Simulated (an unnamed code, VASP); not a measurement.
## C in VASP and in the unnamed code

The input INCAR:

```
SYSTEM = C
  PREC = Accurate
  ENCUT = 600
  EDIFF = 1E-6
  ISMEAR = 0
  SIGMA = 0.02
  LREAL = .FALSE.
  LASPH = .TRUE.
  NELM = 60
  ALGO = Normal
  ISIF = 3
  LWAVE = .FALSE.
  LCHARG = .FALSE.
  GGA = PE
  IBRION = 2
  NSW = 100
  EDIFFG = -0.01
```

Contents of KPOINTS:

```
regular mesh
0
G
  12 12 6
  0 0 0
```

Contents of POSCAR:

```
C
1.0
    2.5115810107      0.0000000000      0.0000000000
   -1.2557905054      2.1750929589      0.0000000000
    0.0000000000      0.0000000000      4.1801788154
C
4
Direct
    0.3333333333      0.6666666667      0.0627286080
    0.6666666667      0.3333333333      0.5627286080
    0.3333333333      0.6666666667      0.4372713920
    0.6666666667      0.3333333333      0.9372713920
```

Input for the unnamed code:

```yaml
crystal:
  lattice:
    - [2.5115810107, 0.0, 0.0]
    - [-1.2557905054, 2.1750929589, 0.0]
    - [0.0, 0.0, 4.1801788154]
  atoms:
    - { symbol: C, position: [0.3333333333, 0.6666666667, 0.062728608] }
    - { symbol: C, position: [0.6666666667, 0.3333333333, 0.562728608] }
    - { symbol: C, position: [0.3333333333, 0.6666666667, 0.437271392] }
    - { symbol: C, position: [0.6666666667, 0.3333333333, 0.937271392] }
basis:
  ecutwfc: 420
kpoints:
  mp_grid: { grid: [12, 12, 6] }
hamiltonian:
  xc: pbe
scf:
  occupations: { method: gaussian, width: 0.02 }
output:
  forces: true
  stress: true
  eigenvalues: true
relax:
  adjacent_minimum: "off"
  f_tol: 0.01
  max_steps: 80
  cell: { stress_tol: 0.05 }
```

Alike in both runs: task relaxation of cell and atoms; functional PBE; k mesh 12 × 12 × 6; occupations gaussian, width 0.02 eV; no spin polarisation.

|  | VASP | unnamed code |
| --- | --- | --- |
| version | VASP 6.6.1 | unnamed code |
| potentials or method | VASP PAW PBE potentials, release 64 (C) | scalar-relativistic, plane waves, PAW |
| plane-wave cutoff (eV) | 600 | 420 |
| valence electrons in the cell | 16 | 16 |

The unnamed code gave:

| Item | Value |
| --- | --- |
| gap on the k mesh at the Fermi level, each at its own relaxed structure (eV) | 3.35 |
| relaxed volume (Å³/atom) | 5.71 |
| relaxed length of the cell vector where the two differ most in proportion (Å) | 4.180 |

**Question.** What did VASP give for the same quantities?

**Answer.** gap on the k mesh at the Fermi level, each at its own relaxed structure (eV): 3.34; relaxed volume (Å³/atom): 5.71; relaxed length of the cell vector where the two differ most in proportion (Å): 4.180.

Noted on VASP's run: the relaxation stopped at its first step, so nothing moved.
